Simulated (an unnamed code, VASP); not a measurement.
Fe in VASP and in the unnamed code

Contents of INCAR:

```
ALGO = Normal
EDIFF = 1E-8
ENCUT = 520
GGA = PE
ISIF = 2
ISMEAR = -1
ISPIN = 2
LASPH = True
LCHARG = False
LEFG = True
LMAXMIX = 4
LORBIT = 11
LREAL = False
LWAVE = False
MAGMOM = 3
NBANDS = 14
NELM = 150
PREC = Accurate
SIGMA = 0.03
```

Contents of KPOINTS:

```
k-points
0
Gamma
  9 9 9
```

File POSCAR:

```
Fe
1.0
    2.3678415350      0.0000000000      0.0000000000
    0.0000000000      2.3678415350      0.0000000000
    0.0000000000      0.0000000000      2.3678415350
Fe
1
Direct
    0.0000000000      0.0000000000      0.0000000000
```

Input for the unnamed code:

```yaml
crystal:
  lattice:
    - [2.367841535, 0.0, 0.0]
    - [0.0, 2.367841535, 0.0]
    - [0.0, 0.0, 2.367841535]
  atoms:
    - { symbol: Fe, position: [0.0, 0.0, 0.0], spin: 3.0 }
magnetization:
  spin_polarized: true
kpoints:
  mp_grid: { grid: [9, 9, 9] }
scf:
  occupations: { method: fermi_dirac, width: 0.03 }
hamiltonian:
  xc: pbe
  pseudopotentials: { kind: paw }
output:
  forces: true
  stress: true
  eigenvalues: true
  efg: { contact_densities: true }
```

Alike in both runs: task electric field gradients; functional PBE; k mesh 9 × 9 × 9; occupations fermi-dirac, width 0.03 eV; collinear spin.

```csv
,VASP,unnamed code
version,VASP 6.6.1,unnamed code
potentials or method,"VASP PAW PBE potentials, release 64 (Fe)","PAW with the unnamed code's default frozen-core files, scalar-relativistic"
plane-wave cutoff (eV),520,420
valence electrons in the cell,8,16
```

|  | VASP | unnamed code | unnamed code less VASP |
| --- | --- | --- | --- |
| pressure (GPa) | 0.2 | 0.7 | +0.47 |
| net moment per atom (μB) | 2.43 | 2.43 | -0.002 |
| size of the moment on the site where the two differ most (μB) | 2.42 | 2.40 | -0.017 |

Site moments also hang on the region over which each program counts them. VASP's potentials hold 8 valence electrons a cell and the unnamed code's 16, so a difference there can come from the potentials and not from the codes.
